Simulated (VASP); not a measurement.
Input of a VASP 6.6.1 run:

The input INCAR:

```
PREC = Accurate
ENCUT = 500
EDIFF = 1E-6
ISMEAR = -1
SIGMA = 0.1
LREAL = False
LASPH = True
NELM = 120
ALGO = Normal
ISIF = 2
LWAVE = False
LCHARG = True
GGA = RE
LELF = True
LVHAR = True
NBANDS = 17
GGA_COMPAT = False
```

The input KPOINTS:

```
Automatic mesh
0
Gamma
  14 14 13
```

File POSCAR:

```
Pd
1.0
   -3.0342550127      3.4564648160      1.3771101581
    3.4564648160     -3.0342550127      1.3771101581
    1.9676805709      1.9676805709     -0.6038321301
Pd
2
Direct
    0.0081398460      0.9918601540      1.0000000000
    0.7418601540      0.2581398460      0.5000000000
```

Potentials or basis: VASP PAW PBE potentials, release 64 (Pd).

The run is started by

```bash
$ cat potpaw_PBE.64/Pd/POTCAR > POTCAR
$ mpirun -np 1 vasp_std > vasp.out
```

(1) Predict the pressure.

(2) Estimate the band gap on the k mesh.

(3) What does it give for the largest force?

Results:

(1) -11.4 GPa.

(2) zero (bands 10 and 11 overlap by 0.75 eV).

(3) 0.096 eV/Å.

Caveat: the cell stands under tension; the PAW data sets were made with another functional, which shifts forces and pressure a little.

Time and hardware: the revPBE single point behind this (2 atoms in its input) took 4.9 min on one MPI rank of virtual AMD Turin. The host was shared, so the time is rough.
